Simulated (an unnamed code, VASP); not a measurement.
## One calculation of TaF3, two programs

INCAR

```
SYSTEM = TaF3
PREC = Accurate ; ENCUT = 520
EDIFF = 1E-8 ; ISMEAR = -1
SIGMA = 0.05 ; LREAL = .FALSE.
LASPH = .TRUE. ; NELM = 200
ALGO = Normal ; ISIF = 2
LWAVE = .FALSE. ; LCHARG = .FALSE.
ISPIN = 2 ; MAGMOM = 2 0 0 0
LORBIT = 11 ; LMAXMIX = 4
GGA = PE ; LEFG = .TRUE.
NBANDS = 28 ; GGA_COMPAT = .FALSE.
```

Contents of KPOINTS:

```
regular mesh
0
G
  9 9 9
  0 0 0
```

File POSCAR:

```
TaF3
1.0
    3.9012000000      0.0000000000      0.0000000000
    0.0000000000      3.9012000000      0.0000000000
    0.0000000000      0.0000000000      3.9012000000
Ta F
1 3
Direct
    0.0000000000      0.0000000000      0.0000000000
    0.5000000000      0.0000000000      0.0000000000
    0.0000000000      0.5000000000      0.0000000000
    0.0000000000      0.0000000000      0.5000000000
```

Input for the unnamed code:

```yaml
crystal:
  lattice:
    - [3.9012, 0.0, 0.0]
    - [0.0, 3.9012, 0.0]
    - [0.0, 0.0, 3.9012]
  atoms:
    - { symbol: Ta, position: [0.0, 0.0, 0.0], spin: 2.0 }
    - { symbol: F, position: [0.5, 0.0, 0.0] }
    - { symbol: F, position: [0.0, 0.5, 0.0] }
    - { symbol: F, position: [0.0, 0.0, 0.5] }
magnetization:
  spin_polarized: true
kpoints:
  mp_grid: { grid: [9, 9, 9] }
scf:
  occupations: { method: fermi_dirac, width: 0.05 }
hamiltonian:
  xc: pbe
  pseudopotentials: { kind: paw }
output:
  forces: true
  stress: true
  populations: true
  efg: { quadrupole_moments_barn: { Ta: 3.17 }, contact_densities: true }
```

Alike in both runs: task electric field gradients; functional PBE; k mesh 9 × 9 × 9; occupations fermi-dirac, width 0.05 eV; collinear spin.

```csv
,VASP,unnamed code
version,VASP 6.6.1,unnamed code
potentials or method,"VASP PAW PBE potentials, release 64 (Ta_pv, F)","plane-wave PAW, scalar-relativistic"
plane-wave cutoff (eV),520,420
valence electrons in the cell,32,34
```

```tsv
	VASP	unnamed code	unnamed code less VASP
pressure (GPa)	26.1	25.7	-0.45
net moment per atom (μB)	0.10	0.10	0.000
size of the moment on the site where the two differ most (μB)	0.29	0.14	-0.145
size of Vzz on the site where it differs most (V/Å²)	68.0	69.7	+1.63
```

Site moments also hang on the region over which each program counts them. VASP's potentials hold 32 valence electrons a cell and the unnamed code's 34, so a difference there can come from the potentials and not from the codes.

Neither program's run includes spin-orbit coupling.

Time and hardware:

|  | unnamed code | VASP |
| --- | --- | --- |
| wall time | 27 s | not given |
| run on | 1 thread | 1 core |
| processor | Arm Neoverse V1 | virtual AMD Turin |
| launch command | `dft run input.yaml --threads 1 --pin off --max-ram 3072MiB --backend cpu --events-out ev --progress --plain --runs-dir out` | `mpirun -np 1 vasp_std > vasp.out` |

Each run was timed once on a shared host, so it is rough. A run may also have computed things that aren't shown. The unnamed code was a development build. These times show the scale of the cost.
